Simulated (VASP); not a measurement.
# MgZn3O4 (Cmmm) in VASP: notebook

Runs on MgZn3O4. Level: PBE. Tasks: single point, relaxation of cell and atoms.

Program: VASP 6.6.1. These are calculated values, not measurements. Logs are shortened: lines on timing, memory, paths and dates and some standing lists are left out, and cuts for length are marked.

## Step 1: The cell of the first run

Symmetry: Cmmm, No. 65, orthorhombic system. The conventional cell has a = 6.092 Å, b = 8.620 Å, c = 3.054 Å, α = 90.00°, β = 90.00°, γ = 90.00°. Mg (site symmetry mmm) has 6 O at 2.14 Å within 2.8 Å. Within 2.9 Å of Zn (site symmetry 2/m) lie 6 O at 2.16 Å. Zn (site symmetry mmm) has 6 O at 2.17 to 2.18 Å within 2.9 Å. Within 2.8 Å of O (site symmetry 2mm) lie 2 Mg at 2.14 Å and 4 Zn at 2.16 to 2.18 Å. O (site symmetry m2m) has 1 Mg at 2.14 Å and 5 Zn at 2.16 to 2.17 Å within 2.8 Å.

## Step 2: Single point, PBE

INCAR reads:

```
SYSTEM = MgZn3O4
PREC     = Accurate       ! precision mode
ENCUT    = 520            ! plane-wave cutoff, eV
EDIFF    = 1E-6           ! SCF threshold, eV
ISMEAR   = 0              ! smearing method
SIGMA    = 0.02           ! smearing width, eV
LREAL    = .False.        ! projectors in reciprocal space
LASPH    = .True.         ! aspherical terms in the spheres
NELM     = 60             ! most SCF steps
ALGO     = Normal         ! electronic algorithm
ISIF     = 2              ! what is computed and relaxed
LWAVE    = .False.        ! write WAVECAR
LCHARG   = .False.        ! write CHGCAR
GGA      = PE             ! functional
NBANDS   = 41             ! bands
```

KPOINTS reads:

```
Automatic mesh
0
Gamma
  6 6 10
  0 0 0
```

POSCAR reads:

```
MgZn3O4
1.0
    3.0460878601     -4.3099421097      0.0000000000
    3.0460878601      4.3099421097      0.0000000000
    0.0000000000      0.0000000000      3.0540273241
Mg Zn O
1 3 4
Direct
    0.0000000000      0.0000000000      0.5000000000
    0.0000000000      0.5000000000      0.0000000000
    0.5000000000      0.0000000000      0.0000000000
    0.5000000000      0.5000000000      0.5000000000
    0.7549716153      0.7549716153      0.0000000000
    0.7520046312      0.2479953688      0.5000000000
    0.2450283847      0.2450283847      0.0000000000
    0.2479953688      0.7520046312      0.5000000000
```

Potentials or basis: VASP PAW PBE potentials, release 64 (Mg, Zn, O).

The run is started by

```
> cat potpaw_PBE.64/Mg/POTCAR potpaw_PBE.64/Zn/POTCAR potpaw_PBE.64/O/POTCAR > POTCAR
> mpirun -np 1 vasp_std > vasp.out
```

OUTCAR:

```text
SYSTEM = MgZn3O4
   PREC = Accurate
   ENCUT = 520
   EDIFF = 1E-6
   ISMEAR = 0
   LREAL = .False.
   LASPH = .True.
   NELM = 60
   ISIF = 2
   GGA = PE

 ion  position               nearest neighbor table
   1  0.000  0.000  0.500-   5 2.14   7 2.14   5 2.14   7 2.14   6 2.14   8 2.14   4 3.05   4 3.05
                             3 3.05   3 3.05   2 3.05   2 3.05   2 3.05   3 3.05   3 3.05   2 3.05
   2  0.000  0.500  0.000-   5 2.16   7 2.16   6 2.16   8 2.16   6 2.16   8 2.16   3 3.05   3 3.05
                             1 3.05   1 3.05   1 3.05   1 3.05
   3  0.500  0.000  0.000-   5 2.16   7 2.16   6 2.16   8 2.16   6 2.16   8 2.16   2 3.05   2 3.05
                             1 3.05   1 3.05   1 3.05   1 3.05
   4  0.500  0.500  0.500-   6 2.17   8 2.17   7 2.18   5 2.18   5 2.18   7 2.18   1 3.05   1 3.05

   5  0.755  0.755  0.000-   1 2.14   1 2.14   3 2.16   2 2.16   4 2.18   4 2.18
   6  0.752  0.248  0.500-   1 2.14   2 2.16   3 2.16   2 2.16   3 2.16   4 2.17
   7  0.245  0.245  0.000-   1 2.14   1 2.14   3 2.16   2 2.16   4 2.18   4 2.18
   8  0.248  0.752  0.500-   1 2.14   2 2.16   3 2.16   2 2.16   3 2.16   4 2.17

  LATTYP: Found a base centered orthorhombic cell.
 ALAT       =     6.0921757202
 B/A-ratio  =     1.4149106354
 C/A-ratio  =     0.5013032231

  Lattice vectors:

 A1 = (   3.0460878601,  -4.3099421097,   0.0000000000)
 A2 = (   3.0460878601,   4.3099421097,   0.0000000000)
 A3 = (   0.0000000000,   0.0000000000,   3.0540273241)

Analysis of symmetry for initial positions (statically):
=====================================================================
 Subroutine PRICEL returns:
 Original cell was already a primitive cell.

 Routine SETGRP: Setting up the symmetry group for a
 base centered orthorhombic supercell.

 Subroutine GETGRP returns: Found  8 space group operations
 (whereof  8 operations were pure point group operations)
 out of a pool of  8 trial point group operations.

The static configuration has the point symmetry D_2h.

Analysis of symmetry for dynamics (positions and initial velocities):
=====================================================================
 Subroutine PRICEL returns:
 Original cell was already a primitive cell.

 Routine SETGRP: Setting up the symmetry group for a
 base centered orthorhombic supercell.

 Subroutine GETGRP returns: Found  8 space group operations
 (whereof  8 operations were pure point group operations)
 out of a pool of  8 trial point group operations.

The dynamic configuration has the point symmetry D_2h.

 Subroutine INISYM returns: Found  8 space group operations
 (whereof  8 operations are pure point group operations),
 and found     1 'primitive' translations

----------------------------------------------------------------------------------------

                                     Primitive cell

  volume of cell :      80.1894

  direct lattice vectors                    reciprocal lattice vectors
     3.046087860 -4.309942110  0.000000000     0.164144970 -0.116010839  0.000000000
     3.046087860  4.309942110  0.000000000     0.164144970  0.116010839  0.000000000
     0.000000000  0.000000000  3.054027324     0.000000000  0.000000000  0.327436494

  length of vectors
     5.277712785  5.277712785  3.054027324     0.201002701  0.201002701  0.327436494

  position of ions in fractional coordinates (direct lattice)
     0.000000000  0.000000000  0.500000000
     0.000000000  0.500000000  0.000000000
     0.500000000  0.000000000  0.000000000
     0.500000000  0.500000000  0.500000000
     0.754971615  0.754971615  0.000000000
     0.752004631  0.247995369  0.500000000
     0.245028385  0.245028385  0.000000000
     0.247995369  0.752004631  0.500000000

  ion indices of the primitive-cell ions
   primitive index   ion index
                 1           1
                 2           2
                 3           3
                 4           4
                 5           5
                 6           6
                 7           7
                 8           8

----------------------------------------------------------------------------------------

 KPOINTS: Automatic mesh

Automatic generation of k-mesh.
 Grid dimensions read from file:
 generate k-points for:    6    6   10

 Generating k-lattice:

  Cartesian coordinates                     Fractional coordinates (reciprocal lattice)
     0.027357495 -0.019335140  0.000000000     0.166666667  0.000000000  0.000000000
     0.027357495  0.019335140  0.000000000     0.000000000  0.166666667  0.000000000
     0.000000000  0.000000000  0.032743649     0.000000000  0.000000000  0.100000000

  Length of vectors
     0.033500450  0.033500450  0.032743649

  Shift w.r.t. Gamma in fractional coordinates (k-lattice)
     0.000000000  0.000000000  0.000000000

 Subroutine IBZKPT returns following result:
 ===========================================

 Found     78 irreducible k-points:

 Following reciprocal coordinates:
            Coordinates               Weight
  0.000000  0.000000  0.000000      1.000000
  0.166667  0.000000  0.000000      4.000000
  0.333333  0.000000  0.000000      4.000000
  0.500000  0.000000  0.000000      2.000000
  0.166667  0.166667  0.000000      2.000000
  0.333333  0.166667  0.000000      4.000000
[... 16 lines left out ...]
  0.333333  0.333333  0.100000      4.000000
  0.500000  0.333333  0.100000      8.000000
 [... further k-points ...]
   k-points           NKPTS =     78   k-points in BZ     NKDIM =     78   number of bands    NBANDS=     41
   number of dos      NEDOS =    301   number of ions     NIONS =      8
   total plane-waves  NPLWV =  38400
   dimension x,y,z NGX =    40 NGY =   40 NGZ =   24
   dimension x,y,z NGXF=    80 NGYF=   80 NGZF=   48
   ions per type =               1   3   4
   NGX,Y,Z   is equivalent  to a cutoff of  12.60, 12.60, 13.06 a.u.
   NGXF,Y,Z  is equivalent  to a cutoff of  25.20, 25.20, 26.13 a.u.
 SYSTEM =  MgZn3O4
   PREC   = accura    normal or accurate (medium, high low for compatibility)
   ISTART =      0    job   : 0-new  1-cont  2-samecut
   ICHARG =      2    charge: 1-file 2-atom 10-const
   ISPIN  =      1    spin polarized calculation?
   LNONCOLLINEAR =      F non collinear calculations
   LSORBIT =      F    spin-orbit coupling
   LASPH  =      T    aspherical Exc in radial PAW
   ENCUT  =  520.0 eV  38.22 Ry    6.18 a.u.   9.81  9.81  5.68*2*pi/ulx,y,z
   NELM   =     60;   NELMIN=  2; NELMDL= -5     # of ELM steps
   EDIFF  = 0.1E-05   stopping-criterion for ELM
   LREAL  =      F    real-space projection
   EDIFFG = 0.1E-04   stopping-criterion for IOM
   NSW    =      0    number of steps for IOM
   IBRION =     -1    ionic relax: 0-MD 1-quasi-New 2-CG
   NFREE  =      0    steps in history (QN), initial steepest desc. (CG)
   ISIF   =      2    stress and relaxation
   ISYM   =      2    0-nonsym 1-usesym 2-fastsym
   POTIM  = 0.5000    time-step for ionic-motion
   TEBEG  =    0.0;   TEEND  =   0.0 temperature during run
   PSTRESS=    0.0 pullay stress
   NELECT =      62.0000    total number of electrons
   NUPDOWN=      -1.0000    fix difference up-down
   EMIN   =  10.00;   EMAX   =-10.00  energy-range for DOS
   EFERMI =   0.00;   METHOD = LEGACY
   ISMEAR =     0;   SIGMA  =   0.02  broadening in eV -4-tet -1-fermi 0-gaus
   EFERMI_NEDOS =   21; number of points for ismear=-14 and -15
   IALGO  =     38    algorithm
   IMIX   =      4    mixing-type and parameters
     AMIX     =   0.40;   BMIX     =  1.00
     AMIX_MAG =   1.60;   BMIX_MAG =  1.00
  volume/ion in A,a.u.               =      10.02        67.64
  Fermi-wavevector in a.u.,A,eV,Ry     =   1.502565  2.839435 30.717876  2.257700
  Thomas-Fermi vector in A             =   2.613789
   LORBIT       =      0    0 simple, 1 ext, 2 COOP (PROOUT), +10 PAW based schemes
   GGA     = PE    functional components
   LHFCALC =     F    Hartree Fock is set to
   AEXX    =    0.0000 exact exchange contribution
   IVDW    =     0    specifies the selected vdW correction
   LEPSILON=     F    determine dielectric tensor
   LRPA    =     F    only Hartree local field effects (RPA)
 non-spin polarized calculation
 Gauss-broadening in eV      SIGMA  =   0.02
  energy-cutoff  :      520.00
  volume of cell :       80.19
 maximum number of plane-waves:      2176
   NGX = 19   NGY = 19   NGZ = 11

 number of electron      62.0000053 magnetization

 Free energy of the ion-electron system (eV)
  ---------------------------------------------------
  ext. energy  EPLUGINS =         0.00000000
  ---------------------------------------------------
  free energy    TOTEN  =       -37.82765314 eV

  energy without entropy =      -37.82765314  energy(sigma->0) =      -37.82765314

 E-fermi :   2.9634     XC(G=0): -11.8117

 val. band max:        2.7987485340   @ k =   0.0000   0.0000   0.0000
 cond. band min:       3.9612287595   @ k =   0.0000   0.0000   0.0000
 fundamental gap:      1.1624802255
 Fermi energy:         2.9633549359

 k-point     1 :       0.0000    0.0000    0.0000
  band No.  band energies     occupation
      1     -15.4762      2.00000
      2     -14.2555      2.00000
      3     -14.1753      2.00000
      4     -14.0713      2.00000
      5      -4.1976      2.00000
      6      -3.9607      2.00000
[... 33 lines left out ...]
     40      15.3960      0.00000
     41      15.7257      0.00000

 k-point     2 :       0.1667    0.0000    0.0000
  band No.  band energies     occupation
      1     -15.4042      2.00000
      2     -14.3301      2.00000
      3     -14.1942      2.00000
      4     -14.0820      2.00000
      5      -4.0305      2.00000
      6      -3.8006      2.00000
[... 33 lines left out ...]
     40      15.3444      0.00000
     41      15.6060      0.00000

 k-point     3 :       0.3333    0.0000    0.0000
  band No.  band energies     occupation
      1     -15.2006      2.00000
      2     -14.5803      2.00000
      3     -14.1837      2.00000
      4     -14.1082      2.00000
      5      -3.6505      2.00000
      6      -3.3252      2.00000
[... 33 lines left out ...]
     40      14.5514      0.00000
     41      15.8406      0.00000

 k-point     4 :       0.5000    0.0000    0.0000
  band No.  band energies     occupation
      1     -14.9038      2.00000
      2     -14.9032      2.00000
      3     -14.1673      2.00000
      4     -14.1296      2.00000
      5      -3.3476      2.00000
      6      -2.9668      2.00000
[... 825 lines left out ...]
     40      14.5743      0.00000
     41      15.1310      0.00000

 k-point    23 :       0.3333    0.3333    0.1000
  band No.  band energies     occupation
      1     -14.7719      2.00000
      2     -14.6574      2.00000
      3     -14.5285      2.00000
      4     -14.0403      2.00000
      5      -3.1990      2.00000
      6      -3.1663      2.00000
[... 33 lines left out ...]
     40      14.1147      0.00000
     41      14.3546      0.00000

 k-point    24 :       0.5000    0.3333    0.1000
  band No.  band energies     occupation
      1     -14.8680      2.00000
      2     -14.5128      2.00000
      3     -14.4901      2.00000
      4     -14.1264      2.00000
      5      -3.4556      2.00000
      6      -3.1411      2.00000
[... 33 lines left out ...]
     40      14.2036      0.00000
     41      14.3330      0.00000

 [... further k-points ...]

------------------------ aborting loop because EDIFF is reached ----------------------------------------

  FORCE on cell =-STRESS in cart. coord.  units (eV):
  Direction    XX          YY          ZZ          XY          YZ          ZX
  --------------------------------------------------------------------------------------
  -------------------------------------------------------------------------------------
  Total        0.2443295      0.2140578      0.2170580      0.0000000      0.0000000      0.0000000
  in kB        4.8816843      4.2768593      4.3368015      0.0000000      0.0000000      0.0000000
  external PRESSURE =       4.4984484 kB  Pullay stress =       0.0000000 kB

 VOLUME and BASIS-vectors are now :
 -----------------------------------------------------------------------------
  energy-cutoff  :      520.00
  volume of cell :       80.19
      direct lattice vectors                 reciprocal lattice vectors
     3.046087860 -4.309942110  0.000000000     0.164144970 -0.116010839  0.000000000
     3.046087860  4.309942110  0.000000000     0.164144970  0.116010839  0.000000000
     0.000000000  0.000000000  3.054027324     0.000000000  0.000000000  0.327436494

 POSITION                                       TOTAL-FORCE (eV/Angst)
 -----------------------------------------------------------------------------------
      0.00000      0.00000      1.52701         0.000000      0.000000      0.000000
      1.52304      2.15497      0.00000         0.000000      0.000000      0.000000
      1.52304     -2.15497      0.00000         0.000000      0.000000      0.000000
      3.04609      0.00000      1.52701        -0.000000      0.000000      0.000000
      4.59942      0.00000      0.00000         0.059632      0.000000      0.000000
      3.04609     -2.17225      1.52701         0.000000     -0.038304      0.000000
      1.49276      0.00000      0.00000        -0.059632      0.000000      0.000000
      3.04609      2.17225      1.52701         0.000000      0.038304      0.000000
 -----------------------------------------------------------------------------------
    total drift:                                0.000000      0.000000     -0.000000

  FREE ENERGIE OF THE ION-ELECTRON SYSTEM (eV)
  ---------------------------------------------------
  free  energy   TOTEN  =       -37.8276531392 eV

  energy  without entropy=      -37.8276531392  energy(sigma->0) =      -37.82765314
```

Wall time 4.9 min (1 thread of Intel Xeon 8481C, shared host); peak memory 0.33 GiB.

What came out:

| Property | Result |
| --- | --- |
| Free energy | -37.8277 eV |
| Pressure | 0.4 GPa |
| Largest force | 0.060 eV/Å |
| Band gap on the k mesh | 1.16 eV |

Forces in eV/Å, atoms in the order of the input:
```
Mg   0.000  0.000  0.000
Zn   0.000  0.000  0.000
Zn   0.000  0.000  0.000
Zn   0.000  0.000  0.000
O    0.060  0.000  0.000
O    0.000 -0.038  0.000
O   -0.060  0.000  0.000
O    0.000  0.038  0.000
```

Levels at points of the mesh, in eV from the valence-band top:
| k point | band 28 | band 29 | band 30 | band 31 | band 32 | band 33 | band 34 | band 35 |
| --- | --- | --- | --- | --- | --- | --- | --- | --- |
| (0.00, 0.00, 0.00) | -0.74 | -0.72 | -0.07 | 0.00 | 1.16 | 4.91 | 5.50 | 5.72 |
| (0.50, 0.00, 0.00) | -0.86 | -0.84 | -0.56 | -0.55 | 3.98 | 4.17 | 6.27 | 7.33 |
| (0.50, 0.50, 0.00) | -1.60 | -1.58 | -0.88 | -0.13 | 4.75 | 4.93 | 6.75 | 7.15 |
| (0.00, 0.00, 0.50) | -2.10 | -2.06 | -0.77 | -0.12 | 6.28 | 6.68 | 6.71 | 8.00 |
| (0.50, 0.00, 0.50) | -1.66 | -1.28 | -1.20 | -1.13 | 6.09 | 6.22 | 6.32 | 7.83 |
| (0.50, 0.50, 0.50) | -0.73 | -0.61 | -0.07 | 0.00 | 4.05 | 5.51 | 5.53 | 5.69 |

## Step 3: Relaxation of cell and atoms, PBE

This run uses another cell than the first one, of 12.15 Å³/atom.

INCAR reads:

```
SYSTEM = MgZn3O4
PREC = Accurate ; ENCUT = 600
EDIFF = 1E-7 ; ISMEAR = 0
SIGMA = 0.1 ; LREAL = .False.
LASPH = .True. ; NELM = 80
ALGO = Normal ; ISIF = 3
LWAVE = .False. ; LCHARG = .False.
GGA = PE ; IBRION = 2
NSW = 90 ; EDIFFG = -0.04
```

KPOINTS reads:

```
Automatic mesh
0
Gamma
  4 4 6
  0 0 0
```

POSCAR reads:

```
MgZn3O4
1.0
    3.2514586400     -4.5982569100      0.0000000000
    3.2514586400      4.5982569100      0.0000000000
    0.0000000000      0.0000000000      3.2514586400
Mg Zn O
1 3 4
Direct
    0.0000000000      0.0000000000      0.5000000000
    0.0000000000      0.5000000000      0.0000000000
    0.5000000000      0.0000000000      0.0000000000
    0.5000000000      0.5000000000      0.5000000000
    0.7500000000      0.7500000000      0.0000000000
    0.7500000000      0.2500000000      0.5000000000
    0.2500000000      0.2500000000      0.0000000000
    0.2500000000      0.7500000000      0.5000000000
```

Potentials or basis: VASP PAW PBE potentials, release 64 (Mg, Zn, O).

The run is started by

```
> cat potpaw_PBE.64/Mg/POTCAR potpaw_PBE.64/Zn/POTCAR potpaw_PBE.64/O/POTCAR > POTCAR
> mpirun -np 1 vasp_std > vasp.out
```

Run time: 13 min. Hardware: 1 thread of Intel Xeon 8481C, shared host; peak memory 0.33 GiB.

The run converged. Its results:

```
Free energy                           : -37.8749 eV
Relaxed volume                        : 10.07 Å³/atom
Relaxed cell                          : a = 5.286 Å, b = 5.286 Å, c = 3.059 Å, α = 90.00°, β = 90.00°, γ = 109.52°
Space group after relaxing (to 0.1 Å) : Cmmm (No. 65)
Energy gained by relaxing             : 161.4 meV/atom
Ionic steps                           : 6
Pressure after relaxing               : -0.5 GPa
Largest force after relaxing          : 0.008 eV/Å
Band gap on the k mesh                : 1.14 eV
```

Forces on the atoms (eV/Å):
```
Mg   0.000  0.000  0.000
Zn   0.000  0.000  0.000
Zn   0.000  0.000  0.000
Zn   0.000  0.000  0.000
O    0.001  0.000  0.000
O    0.000  0.008  0.000
O   -0.001  0.000  0.000
O    0.000 -0.008  0.000
```

Stress tensor (GPa, compression positive):
```
-0.43  0.00  0.00
 0.00 -0.54  0.00
 0.00  0.00 -0.54
```

The path:
```
step  energy change (eV)  largest force (eV/Å)  pressure (GPa)  volume (Å³)
   1              0.0000                0.2487          -20.26        97.23
   2             -1.2110                0.3880            7.32        77.17
   3             -1.2792                0.3564            0.18        80.29
   4             -1.2787                0.3531           -0.43        80.60
   5             -1.2896                0.1192           -0.50        80.57
   6             -1.2910                0.0077           -0.50        80.55
```

Final structure:
```cif
data_structure
_symmetry_space_group_name_H-M 'P 1'
_symmetry_Int_Tables_number 1
_cell_length_a 5.2858
_cell_length_b 5.2858
_cell_length_c 3.0587
_cell_angle_alpha 90.000
_cell_angle_beta 90.000
_cell_angle_gamma 109.520
_cell_volume 80.55
loop_
_atom_site_label
_atom_site_type_symbol
_atom_site_fract_x
_atom_site_fract_y
_atom_site_fract_z
_atom_site_occupancy
Mg1 Mg 0.00000 0.00000 0.50000 1
Zn1 Zn 0.00000 0.50000 0.00000 1
Zn2 Zn 0.50000 0.00000 0.00000 1
Zn3 Zn 0.50000 0.50000 0.50000 1
O1 O 0.75548 0.75548 0.00000 1
O2 O 0.75246 0.24754 0.50000 1
O3 O 0.24452 0.24452 0.00000 1
O4 O 0.24754 0.75246 0.50000 1
```

Levels at points of the mesh, in eV from the valence-band top:
| k point | band 29 | band 30 | band 31 | band 32 | band 33 | band 34 |
| --- | --- | --- | --- | --- | --- | --- |
| (0.00, 0.00, 0.00) | -0.72 | -0.07 | 0.00 | 1.14 | 4.87 | 5.49 |
| (0.50, 0.00, 0.00) | -0.82 | -0.56 | -0.55 | 3.96 | 4.15 | 6.23 |
| (0.50, 0.50, 0.00) | -1.57 | -0.88 | -0.12 | 4.73 | 4.88 | 6.73 |
| (0.00, 0.00, 0.50) | -2.06 | -0.77 | -0.12 | 6.22 | 6.65 | 6.68 |
| (0.50, 0.00, 0.50) | -1.27 | -1.20 | -1.14 | 6.05 | 6.16 | 6.31 |
| (0.50, 0.50, 0.50) | -0.61 | -0.07 | 0.00 | 4.04 | 5.45 | 5.52 |

Caveat: the volume moved by over 15 % at a fixed basis, so the end points are rough.
